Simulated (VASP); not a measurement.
## LiNbO3: single point with PBEsol

The system is LiNbO3.

```
Li Nb O
1.0
     2.56709    1.48211    4.60883
    -2.56709    1.48211    4.60883
     0.00000   -2.96422    4.60883
Li Nb O
2 2 6
Cartesian
  0.0000 0.0000 9.9308
  0.0000 0.0000 3.0175
  0.0000 0.0000 13.8349
  0.0000 0.0000 6.9216
  -0.9204 -1.2748 8.3389
  -0.6438 1.4345 8.3389
  1.5642 -0.1597 8.3389
  0.6438 -1.5297 6.0345
  1.0028 1.3224 6.0345
  -1.6467 0.2073 6.0345
```

This cell differs from its parent crystal: atoms moved along the polar distortion.

- Program: VASP 6.6.1
- Task: single point
- Functional: PBEsol
- Potentials or basis: VASP PAW PBE potentials, release 64 (Li_sv, Nb_sv, O)
- Cutoff: 750 eV
- k mesh: 6 × 6 × 6
- Occupations: gaussian, width 0.01 eV
- Spin: no spin polarisation
- Dipole correction: no
- Further INCAR settings: ALGO = Normal; EDIFF = 1e-06; NBANDS = 45

| Quantity | Value |
| --- | --- |
| Pressure | -0.4 GPa |
| Largest force | 0.044 eV/Å |
| Band gap on the k mesh | 3.52 eV (least direct gap 3.53 eV) |

Forces on the atoms (eV/Å):
```
Li   0.000  0.000  0.001
Li   0.000  0.000  0.001
Nb   0.000  0.000  0.044
Nb   0.000  0.000  0.044
O    0.000  0.013 -0.015
O    0.011 -0.006 -0.015
O   -0.011 -0.007 -0.015
O   -0.011 -0.006 -0.015
O    0.011 -0.007 -0.015
O    0.000  0.013 -0.015
```

Levels at points of the mesh, in eV from the valence-band top:
```csv
k point,band 32,band 33,band 34,band 35,band 36,band 37
"(0.00, 0.00, 0.00)",-0.50,-0.01,-0.01,3.52,3.52,3.97
"(0.50, 0.00, 0.00)",-0.30,-0.22,-0.22,3.88,3.88,4.70
"(0.50, 0.50, 0.00)",-0.67,-0.47,-0.20,3.60,4.10,4.60
"(0.50, 0.50, 0.50)",-0.32,-0.32,-0.32,4.62,4.62,4.84
```

Wall time 8.5 min on 1 thread of Oxide Virtual Turin-like Processor (shared host), peak memory 0.42 GiB.

Caveat: the cell differs from its parent crystal (atoms moved along the polar distortion); the PAW data sets were made with another functional, which shifts forces and pressure a little. A k mesh can miss the band edges.
